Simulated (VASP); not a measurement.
A run of VASP 6.6.1 is set up as follows.

Contents of INCAR:

```
SYSTEM = In3Pd2
  GGA = PS
  ISMEAR = 1
  SIGMA = 0.1
  LWAVE = .FALSE.
  LCHARG = .FALSE.
  ISIF = 2
  ISYM = 0
  PREC = Accurate
  LASPH = .TRUE.
  LREAL = .FALSE.
  ALGO = Normal
  EDIFF = 1E-6
  NELM = 120
  GGA_COMPAT = .FALSE.
  ENCUT = 400
```

The input KPOINTS:

```
k-points
0
Gamma
  1 1 1
```

File POSCAR:

```
In3Pd2
1.0
    9.1224408374      0.0000000000      0.0000000000
   -4.5612204186      7.9002655096      0.0000000000
    0.0000000000      0.0000000000     11.1273691000
In Pd
24 16
Direct
    0.3357500000      0.1636210000      0.1746350000
    0.3299350000      0.1642330000      0.6798320000
    0.3341290000      0.6675220000      0.1775840000
    0.3337430000      0.6666750000      0.6823070000
    0.8337290000      0.1648340000      0.1775990000
    0.8319210000      0.1648210000      0.6772220000
    0.8314830000      0.6699860000      0.1766500000
    0.8330360000      0.6638500000      0.6805570000
    0.1658140000      0.3345350000      0.3228340000
    0.1692080000      0.3339050000      0.8231110000
    0.1667970000      0.8360760000      0.3196370000
    0.1686630000      0.8361740000      0.8215270000
    0.6620430000      0.3267750000      0.3246350000
    0.6682730000      0.3315960000      0.8234980000
    0.6677620000      0.8289210000      0.3206360000
    0.6665640000      0.8343550000      0.8233470000
   -0.0032950000     -0.0008970000      0.0012450000
    0.0002130000     -0.0015540000      0.5004930000
    0.0057140000      0.5065180000     -0.0014650000
    0.0031620000      0.5041690000      0.5005760000
    0.5007670000      0.0023620000      0.0022140000
    0.5022690000      0.0014000000      0.5000540000
    0.5003110000      0.5019290000     -0.0006170000
    0.4994360000      0.4997010000      0.4997360000
    0.3305420000      0.1671560000      0.4249240000
    0.3323120000      0.1666700000      0.9246780000
    0.3349870000      0.6669100000      0.4257630000
    0.3391310000      0.6689420000      0.9232580000
    0.8352940000      0.1673760000      0.4268830000
    0.8330270000      0.1642500000      0.9195480000
    0.8345230000      0.6664170000      0.4230890000
    0.8435090000      0.6713130000      0.9270400000
    0.1669910000      0.3356970000      0.0763930000
    0.1677520000      0.3267970000      0.5766250000
    0.1666120000      0.8329930000      0.0764030000
    0.1619290000      0.8339000000      0.5743600000
    0.6659430000      0.3302020000      0.0822140000
    0.6624950000      0.3277340000      0.5763940000
    0.6714490000      0.8382090000      0.0786370000
    0.6711890000      0.8385410000      0.5763850000
```

Potentials or basis: VASP PAW PBE potentials, release 64 (In_d, Pd).

The run is started by

```console
$ cat potpaw_PBE.64/In_d/POTCAR potpaw_PBE.64/Pd/POTCAR > POTCAR
$ mpirun -np 8 vasp_std > vasp.out
```

Question: Estimate the largest force.

Answer: 1.059 eV/Å.

Question: What does it give for the pressure?

Answer: -3.3 GPa.

Stress tensor (GPa, compression positive):
```
-5.34 -0.06  0.11
-0.06 -5.27  0.07
 0.11  0.07  0.72
```

Caveat: the k points lie up to 0.80 Å⁻¹ apart; the cell differs from its parent crystal (atoms moved at random); the PAW data sets were made with another functional, which shifts forces and pressure a little.

Timing: the PBEsol single point behind this (40 atoms in its input) took 78 s of wall time on 8 MPI ranks of Intel Xeon Platinum 8488C (Sapphire Rapids). The host was shared with other jobs.
